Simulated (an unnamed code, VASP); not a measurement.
FeBrF: VASP beside the unnamed code

The input POSCAR:

```
FeBrF
1.0
    3.2785532417      0.0000000000      0.0000000000
   -1.6392766209      2.8393103949      0.0000000000
    0.0000000000      0.0000000000     29.2595166400
Fe F Br
1 1 1
Direct
    0.3333333333      0.6666666667      0.3088073818
    0.6666666667      0.3333333333      0.3513093630
    0.6666666667      0.3333333333      0.2626599481
```

File INCAR.step1:

```
SYSTEM = FeBrF
PREC     = Accurate       ! precision mode
ENCUT    = 520            ! plane-wave cutoff, eV
EDIFF    = 1E-5           ! SCF threshold, eV
ISMEAR   = 0              ! smearing method
SIGMA    = 0.01           ! smearing width, eV
LREAL    = .FALSE.        ! projectors in reciprocal space
LASPH    = .TRUE.         ! aspherical terms in the spheres
NELM     = 60             ! most SCF steps
ALGO     = Normal         ! electronic algorithm
ISIF     = 2              ! what is computed and relaxed
LWAVE    = .TRUE.         ! write WAVECAR
LCHARG   = .FALSE.        ! write CHGCAR
LDIPOL   = .TRUE.       
IDIPOL   = 3            
DIPOL    = 0.5 0.5 0.308
NBANDS   = 18             ! bands
GGA      = PE             ! functional
```

File INCAR.step2:

```
SYSTEM = FeBrF
PREC     = Accurate       ! precision mode
ENCUT    = 520            ! plane-wave cutoff, eV
EDIFF    = 1E-6           ! SCF threshold, eV
ISMEAR   = 0              ! smearing method
SIGMA    = 0.01           ! smearing width, eV
LREAL    = .FALSE.        ! projectors in reciprocal space
LASPH    = .TRUE.         ! aspherical terms in the spheres
NELM     = 60             ! most SCF steps
ALGO     = Normal         ! electronic algorithm
ISIF     = 2              ! what is computed and relaxed
LWAVE    = .FALSE.        ! write WAVECAR
LCHARG   = .FALSE.        ! write CHGCAR
LDIPOL   = .TRUE.       
IDIPOL   = 3            
DIPOL    = 0.5 0.5 0.308
GGA      = PE             ! functional
LHFCALC  = .TRUE.         ! exact exchange
HFSCREEN = 0.2079         ! screening, 1/A
PRECFOCK = Normal       
NBANDS   = 18             ! bands
ISTART   = 1
```

File KPOINTS:

```
regular mesh
0
G
  6 6 1
  0 0 0
```

Input for the unnamed code:

```yaml
crystal:
  lattice:
    - [3.2785532417, 0.0, 0.0]
    - [-1.6392766209, 2.8393103949, 0.0]
    - [0.0, 0.0, 29.25951664]
  atoms:
    - { symbol: Fe, position: [0.3333333333, 0.6666666667, 0.3088073818] }
    - { symbol: F, position: [0.6666666667, 0.3333333333, 0.351309363] }
    - { symbol: Br, position: [0.6666666667, 0.3333333333, 0.2626599481] }
  periodic: [true, true, false]
kpoints:
  mp_grid: { grid: [6, 6, 1] }
  band_path:
    path:
      - [0.0, 0.0, 0.0]
      - [0.5, 0.0, 0.0]
      - [0.3333333333, 0.3333333333, 0.0]
      - [0.0, 0.296875, 0.0]
      - [0.1666666667, 0.1666666667, 0.0]
    npoints: 1
hamiltonian:
  xc: hse06
scf:
  occupations: { method: fixed }
  n_extra_bands: 4
output:
  forces: true
  stress: true
  eigenvalues: true
```

Alike in both runs: task single point; functional HSE06; k mesh 6 × 6 × 1; no spin polarisation.

|  | VASP | unnamed code |
| --- | --- | --- |
| version | VASP 6.6.1 | unnamed code |
| potentials or method | VASP PAW PBE potentials, release 64 (Fe, F, Br) | plane waves, PAW |
| plane-wave cutoff (eV) | 520 | 420 |
| occupations | gaussian, width 0.01 eV | fixed |
| valence electrons in the cell | 22 | 30 |

```csv
,VASP,unnamed code,unnamed code less VASP
gap on the k mesh at the Fermi level (eV),3.39,3.40,+0.011
rms of the force components (eV/Å),0.503,0.458,-0.0448
```

Atom by atom the forces differ by 0.045 eV/Å (rms over components). VASP's potentials hold 22 valence electrons a cell and the unnamed code's 30, so a difference there can come from the potentials and not from the codes. The unnamed code's warnings: metallic iterate, stress exchange threshold loose, stress scf threshold loose.

Run times:

- unnamed code: 133 s of wall time on 4 threads of an Arm Neoverse V1, started by `dft run input.yaml --threads 4 --pin off --max-ram 5529MiB --backend cpu --events-out ev --progress --plain --runs-dir out`.

Each run was timed once on a host shared with other jobs, which can slow it. A run may also have computed things that aren't shown. The unnamed code was a development build.
